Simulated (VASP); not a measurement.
# Zr3TiC4 (P1) in VASP: relaxation of cell and atoms with PBE

Aim: the relaxation of cell and atoms of Zr3TiC4 with PBE.

Everything below comes from runs of VASP 6.6.1. Logs are shortened: lines on timing, memory, paths and dates and some standing lists are left out, and cuts for length are marked.

## Step 1: The cell of the first run

The typed cell holds 8 atoms: a = 3.277 Å, b = 5.729 Å, c = 5.693 Å, α = 107.67°, β = 89.72°, γ = 91.17°.

## Step 2: Relaxation of cell and atoms, PBE

Contents of INCAR:

```
PREC     = Accurate       # precision mode
ENCUT    = 600            # plane-wave cutoff, eV
EDIFF    = 1E-6           # SCF threshold, eV
ISMEAR   = 0              # smearing method
SIGMA    = 0.2            # smearing width, eV
LREAL    = F              # projectors in reciprocal space
LASPH    = T              # aspherical terms in the spheres
NELM     = 100            # most SCF steps
ALGO     = Normal         # electronic algorithm
ISIF     = 3              # what is computed and relaxed
LWAVE    = F              # write WAVECAR
LCHARG   = F              # write CHGCAR
GGA      = PE             # functional
IBRION   = 2              # ionic algorithm
NSW      = 80             # ionic steps
EDIFFG   = -0.025         # ionic threshold
```

Contents of KPOINTS:

```
regular mesh
0
Gamma
  6 4 4
```

Contents of POSCAR:

```
Zr3TiC4
1.0
   -0.0219251011      0.0257276140      3.2763590138
    3.3850884484     -4.6210073532     -0.0581794088
    3.3543538222      4.5992684165      0.0144191139
Zr Ti C
3 1 4
Direct
    0.0039475037     -0.0086975886     -0.0032648350
    0.5221833543      0.0110744047      0.4955355778
    0.4911161126      0.4903905153      1.0056428759
   -0.0245285022      0.4971953426      0.4872780743
    0.0031733837      0.2351232453      0.7330505492
   -0.0130717770      0.7620656848      0.2620162286
    0.4927576790      0.2825883549      0.2768938077
    0.5244222460      0.7302600410      0.7428477215
```

Potentials or basis: VASP PAW PBE potentials, release 64 (Zr_sv, Ti_sv, C).

Launch:

```sh
> cat potpaw_PBE.64/Zr_sv/POTCAR potpaw_PBE.64/Ti_sv/POTCAR potpaw_PBE.64/C/POTCAR > POTCAR
> mpirun -np 1 vasp_std > vasp.out
```

OUTCAR:

```text
PREC = Accurate
   ENCUT = 600
   EDIFF = 1E-6
   ISMEAR = 0
   LREAL = F
   LASPH = T
   NELM = 100
   ISIF = 3
   GGA = PE
   IBRION = 2
   NSW = 80
   EDIFFG = -0.025

 ion  position               nearest neighbor table
   1  0.004  0.991  0.997-   6 2.28   8 2.33   5 2.34   8 2.45   7 2.49   7 2.57   2 3.21   3 3.23
                             2 3.29   2 3.30   3 3.31   3 3.33   3 3.33   2 3.34   4 3.36   4 3.38
   2  0.522  0.011  0.496-   5 2.20   6 2.24   7 2.27   5 2.32   6 2.38   8 2.44   4 3.14   1 3.21
                             1 3.29   1 3.30   4 3.31   3 3.34   1 3.34   4 3.35   4 3.40   3 3.41
   3  0.491  0.490  0.006-   7 2.22   8 2.32   5 2.38   6 2.39   6 2.45   5 2.46   4 3.16   4 3.20
                             1 3.23   1 3.31   1 3.33   1 3.33   2 3.34   4 3.35   2 3.41
   4  0.975  0.497  0.487-   7 2.12   8 2.23   7 2.23   6 2.26   5 2.35   8 2.43   2 3.14   3 3.16
                             3 3.20   2 3.31   3 3.35   2 3.35   1 3.36   1 3.38   2 3.40
   5  0.003  0.235  0.733-   2 2.20   2 2.32   1 2.34   4 2.35   3 2.38   3 2.46
   6  0.987  0.762  0.262-   2 2.24   4 2.26   1 2.28   2 2.38   3 2.39   3 2.45
   7  0.493  0.283  0.277-   4 2.12   3 2.22   4 2.23   2 2.27   1 2.49   1 2.57
   8  0.524  0.730  0.743-   4 2.23   3 2.32   1 2.33   4 2.43   2 2.44   1 2.45

  LATTYP: Found a triclinic cell.
 ALAT       =     5.7285179240
 B/A-ratio  =     0.9937218944
 C/A-ratio  =     0.5719687755
 COS(alpha) =     0.0049338746
 COS(beta)  =     0.0204437436
 COS(gamma) =     0.3035675965

  Lattice vectors:

 A1 = (   3.3850884484,  -4.6210073532,  -0.0581794088)
 A2 = (  -3.3543538222,  -4.5992684165,  -0.0144191139)
 A3 = (   0.0219251011,  -0.0257276140,  -3.2763590138)

Analysis of symmetry for initial positions (statically):
=====================================================================
 Subroutine PRICEL returns:
 Original cell was already a primitive cell.

 Routine SETGRP: Setting up the symmetry group for a
 triclinic supercell.

 Subroutine GETGRP returns: Found  1 space group operations
 (whereof  1 operations were pure point group operations)
 out of a pool of  2 trial point group operations.

The static configuration has the point symmetry C_1 .

Analysis of symmetry for dynamics (positions and initial velocities):
=====================================================================
 Subroutine PRICEL returns:
 Original cell was already a primitive cell.

 Routine SETGRP: Setting up the symmetry group for a
 triclinic supercell.

 Subroutine GETGRP returns: Found  1 space group operations
 (whereof  1 operations were pure point group operations)
 out of a pool of  2 trial point group operations.

The dynamic configuration has the point symmetry C_1 .

 Subroutine INISYM returns: Found  1 space group operations
 (whereof  1 operations are pure point group operations),
 and found     1 'primitive' translations

----------------------------------------------------------------------------------------

                                     Primitive cell

  volume of cell :     101.7839

  direct lattice vectors                    reciprocal lattice vectors
    -0.021925101  0.025727614  3.276359014     0.001974299 -0.002396885  0.305248890
     3.385088448 -4.621007353 -0.058179409     0.148043873 -0.107977617  0.001838591
     3.354353822  4.599268417  0.014419114     0.148732575  0.108951307  0.000139765

  length of vectors
     3.276533383  5.728517924  5.692553684     0.305264685  0.183247196  0.184368613

  position of ions in fractional coordinates (direct lattice)
     0.003947504  0.991302411  0.996735165
     0.522183354  0.011074405  0.495535578
     0.491116113  0.490390515  0.005642876
     0.975471498  0.497195343  0.487278074
     0.003173384  0.235123245  0.733050549
     0.986928223  0.762065685  0.262016229
     0.492757679  0.282588355  0.276893808
     0.524422246  0.730260041  0.742847721

  ion indices of the primitive-cell ions
   primitive index   ion index
                 1           1
                 2           2
                 3           3
                 4           4
                 5           5
                 6           6
                 7           7
                 8           8

----------------------------------------------------------------------------------------

 KPOINTS: regular mesh

Automatic generation of k-mesh.
 Grid dimensions read from file:
 generate k-points for:    6    4    4

 Generating k-lattice:

  Cartesian coordinates                     Fractional coordinates (reciprocal lattice)
     0.000329050 -0.000399481  0.050874815     0.166666667  0.000000000  0.000000000
     0.037010968 -0.026994404  0.000459648     0.000000000  0.250000000 -0.000000000
     0.037183144  0.027237827  0.000034941    -0.000000000  0.000000000  0.250000000

  Length of vectors
     0.050877447  0.045811799  0.046092153

  Shift w.r.t. Gamma in fractional coordinates (k-lattice)
     0.000000000  0.000000000  0.000000000

 Subroutine IBZKPT returns following result:
 ===========================================

 Found     52 irreducible k-points:

 Following reciprocal coordinates:
            Coordinates               Weight
  0.000000  0.000000  0.000000      1.000000
  0.166667  0.000000  0.000000      2.000000
  0.333333 -0.000000  0.000000      2.000000
  0.500000  0.000000  0.000000      1.000000
 -0.000000  0.250000  0.000000      2.000000
  0.166667  0.250000  0.000000      2.000000
[... 16 lines left out ...]
  0.333333  0.250000  0.250000      2.000000
  0.500000  0.250000  0.250000      2.000000
 [... further k-points ...]
   k-points           NKPTS =     52   k-points in BZ     NKDIM =     52   number of bands    NBANDS=     38
   number of dos      NEDOS =    301   number of ions     NIONS =      8
   total plane-waves  NPLWV =  64512
   dimension x,y,z NGX =    28 NGY =   48 NGZ =   48
   dimension x,y,z NGXF=    56 NGYF=   96 NGZF=   96
   ions per type =               3   1   4
   NGX,Y,Z   is equivalent  to a cutoff of  14.21, 13.93, 14.02 a.u.
   NGXF,Y,Z  is equivalent  to a cutoff of  28.41, 27.86, 28.04 a.u.
 SYSTEM =  unknown system
   PREC   = accura    normal or accurate (medium, high low for compatibility)
   ISTART =      0    job   : 0-new  1-cont  2-samecut
   ICHARG =      2    charge: 1-file 2-atom 10-const
   ISPIN  =      1    spin polarized calculation?
   LNONCOLLINEAR =      F non collinear calculations
   LSORBIT =      F    spin-orbit coupling
   LASPH  =      T    aspherical Exc in radial PAW
   ENCUT  =  600.0 eV  44.10 Ry    6.64 a.u.   6.54 11.44 11.37*2*pi/ulx,y,z
   NELM   =    100;   NELMIN=  2; NELMDL= -5     # of ELM steps
   EDIFF  = 0.1E-05   stopping-criterion for ELM
   LREAL  =      F    real-space projection
   EDIFFG = -.3E-01   stopping-criterion for IOM
   NSW    =     80    number of steps for IOM
   IBRION =      2    ionic relax: 0-MD 1-quasi-New 2-CG
   NFREE  =      1    steps in history (QN), initial steepest desc. (CG)
   ISIF   =      3    stress and relaxation
   ISYM   =      2    0-nonsym 1-usesym 2-fastsym
   POTIM  = 0.5000    time-step for ionic-motion
   TEBEG  =    0.0;   TEEND  =   0.0 temperature during run
   PSTRESS=    0.0 pullay stress
   NELECT =      64.0000    total number of electrons
   NUPDOWN=      -1.0000    fix difference up-down
   EMIN   =  10.00;   EMAX   =-10.00  energy-range for DOS
   EFERMI =   0.00;   METHOD = LEGACY
   ISMEAR =     0;   SIGMA  =   0.20  broadening in eV -4-tet -1-fermi 0-gaus
   EFERMI_NEDOS =   21; number of points for ismear=-14 and -15
   IALGO  =     38    algorithm
   IMIX   =      4    mixing-type and parameters
     AMIX     =   0.40;   BMIX     =  1.00
     AMIX_MAG =   1.60;   BMIX_MAG =  1.00
  volume/ion in A,a.u.               =      12.72        85.86
  Fermi-wavevector in a.u.,A,eV,Ry     =   1.402518  2.650375 26.763433  1.967057
  Thomas-Fermi vector in A             =   2.525272
   LORBIT       =      0    0 simple, 1 ext, 2 COOP (PROOUT), +10 PAW based schemes
   GGA     = PE    functional components
   LHFCALC =     F    Hartree Fock is set to
   AEXX    =    0.0000 exact exchange contribution
   IVDW    =     0    specifies the selected vdW correction
   LEPSILON=     F    determine dielectric tensor
   LRPA    =     F    only Hartree local field effects (RPA)
 conjugate gradient relaxation of ions
 non-spin polarized calculation
 Gauss-broadening in eV      SIGMA  =   0.20
  energy-cutoff  :      600.00
  volume of cell :      101.78
 maximum number of plane-waves:      3422
 NGX is ok and might be reduce to    28

--------------------------------------- Ionic step        1  -------------------------------------------

 number of electron      64.0000001 magnetization

 Free energy of the ion-electron system (eV)
  ---------------------------------------------------
  ext. energy  EPLUGINS =         0.00000000
  ---------------------------------------------------
  free energy    TOTEN  =       -76.05439323 eV

  energy without entropy =      -76.03350527  energy(sigma->0) =      -76.04394925

------------------------ aborting loop because EDIFF is reached ----------------------------------------

  FORCE on cell =-STRESS in cart. coord.  units (eV):
  Direction    XX          YY          ZZ          XY          YZ          ZX
  --------------------------------------------------------------------------------------
  -------------------------------------------------------------------------------------
  Total       -6.3145021      0.1917308     -0.6755966      0.8766823     -1.5814940      1.7598389
  in kB      -99.3963832      3.0180292    -10.6345448     13.7998288    -24.8942486     27.7015709
  external PRESSURE =     -35.6709663 kB  Pullay stress =       0.0000000 kB
[... 107 lines left out ...]
  FREE ENERGIE OF THE ION-ELECTRON SYSTEM (eV)
  ---------------------------------------------------
  free  energy   TOTEN  =       -76.5501041211 eV

  energy  without entropy=      -76.5291743469  energy(sigma->0) =      -76.53963923

[... ionic steps 4 to 9 ...]

--------------------------------------- Ionic step       10  -------------------------------------------

 number of electron      63.9999996 magnetization

------------------------ aborting loop because EDIFF is reached ----------------------------------------

  FORCE on cell =-STRESS in cart. coord.  units (eV):
  Direction    XX          YY          ZZ          XY          YZ          ZX
  --------------------------------------------------------------------------------------
  -------------------------------------------------------------------------------------
  Total        0.0035047      0.0576640      0.0860533     -0.0013654     -0.0244689     -0.0027824
  in kB        0.0567337      0.9334642      1.3930301     -0.0221036     -0.3961024     -0.0450409
  external PRESSURE =       0.7944094 kB  Pullay stress =       0.0000000 kB
[... 69 lines left out ...]
  energy  without entropy=      -76.6845124634  energy(sigma->0) =      -76.69452081

--------------------------------------- Ionic step       12  -------------------------------------------

 number of electron      63.9999995 magnetization

 Free energy of the ion-electron system (eV)
  ---------------------------------------------------
  ext. energy  EPLUGINS =         0.00000000
  ---------------------------------------------------
  free energy    TOTEN  =       -76.70470295 eV

  energy without entropy =      -76.68468832  energy(sigma->0) =      -76.69469564

 E-fermi :   9.4306     XC(G=0): -12.2067

 val. band max:        9.4254667013   @ k =   0.0000  -0.2500   0.2500
 cond. band min:       9.4370419587   @ k =   0.0000   0.0000   0.0000
 fundamental gap:      0.0115752575
 Fermi energy:         9.4305708237

 k-point     1 :       0.0000    0.0000    0.0000
  band No.  band energies     occupation
      1     -47.4125      2.00000
      2     -38.6440      2.00000
      3     -38.4193      2.00000
      4     -38.3932      2.00000
      5     -23.6667      2.00000
      6     -23.6418      2.00000
[... 973 lines left out ...]
     37      12.3349      0.00000
     38      12.7788      0.00000

 [... further k-points ...]

------------------------ aborting loop because EDIFF is reached ----------------------------------------

  FORCE on cell =-STRESS in cart. coord.  units (eV):
  Direction    XX          YY          ZZ          XY          YZ          ZX
  --------------------------------------------------------------------------------------
  -------------------------------------------------------------------------------------
  Total       -0.0831711     -0.1281284     -0.1302675     -0.0076638      0.0159119     -0.0059907
  in kB       -1.3447764     -2.0716805     -2.1062681     -0.1239151      0.2572767     -0.0968624
  external PRESSURE =      -1.8409083 kB  Pullay stress =       0.0000000 kB
[... 23 lines left out ...]
  FREE ENERGIE OF THE ION-ELECTRON SYSTEM (eV)
  ---------------------------------------------------
  free  energy   TOTEN  =       -76.7047029546 eV

  energy  without entropy=      -76.6846883199  energy(sigma->0) =      -76.69469564

 reached required accuracy - stopping structural energy minimisation
```

It took 18 min on 1 thread of Intel Xeon 6975P-C (Granite Rapids), shared host; peak memory 0.39 GiB.

What came out:

```yaml
Free_energy: -76.7047 eV
Relaxed_volume: 12.39 Å³/atom
Relaxed_cell: a = 3.279 Å, b = 5.660 Å, c = 5.661 Å, α = 109.43°, β = 90.01°, γ = 89.99°
Space_group_after_relaxing_to_0.1_Å: Cmmm (No. 65)
Energy_gained_by_relaxing: 81.3 meV/atom
Ionic_steps: 12
Pressure_after_relaxing: -0.2 GPa
Largest_force_after_relaxing: 0.019 eV/Å
Band_gap_on_the_k_mesh: zero (bands 32 and 33 overlap by 1.28 eV)
```

Forces in eV/Å, atoms in the order of the input:
```
Zr  -0.017  0.003 -0.001
Zr   0.001  0.003 -0.002
Zr   0.007  0.000 -0.002
Ti   0.011  0.003  0.015
C    0.005  0.010  0.003
C   -0.001 -0.014  0.003
C   -0.008  0.006 -0.013
C    0.002 -0.010 -0.003
```

The path:
| step | energy change (eV) | largest force (eV/Å) | pressure (GPa) | volume (Å³) |
| --- | --- | --- | --- | --- |
| 1 | 0.0000 | 1.7640 | -3.57 | 101.78 |
| 2 | -0.4854 | 1.3697 | 4.04 | 97.60 |
| 3 | -0.4957 | 1.0909 | 2.83 | 98.10 |
| 4 | -0.6126 | 0.3332 | -2.53 | 100.23 |
| 5 | -0.6128 | 0.3561 | -2.37 | 100.16 |
| 6 | -0.6359 | 0.2454 | 1.95 | 98.21 |
| 7 | -0.6399 | 0.2416 | 0.72 | 98.74 |
| 8 | -0.6484 | 0.1196 | -0.10 | 99.07 |
| 9 | -0.6485 | 0.1214 | -0.16 | 99.10 |
| 10 | -0.6500 | 0.0465 | 0.08 | 98.97 |
| 11 | -0.6501 | 0.0397 | 0.17 | 98.93 |
| 12 | -0.6503 | 0.0187 | -0.18 | 99.09 |

Final structure:
```xyz
8
Lattice="-0.0001 -0.0002 3.2794 3.2697 -4.6203 0.0006 3.2699 4.6206 -0.0002" Properties=species:S:1:pos:R:3 pbc="T T T"
Zr    0.0010   -0.0001    0.0006
Zr    4.9045   -2.3098    1.6403
Zr    4.9043    2.3098    1.6399
Ti    3.2690   -0.0004    3.2775
C     3.2692    2.2637    3.2790
C     3.2696   -2.2634    3.2794
C     1.6973   -0.0005    1.6414
C     4.8430    0.0008    1.6406
```
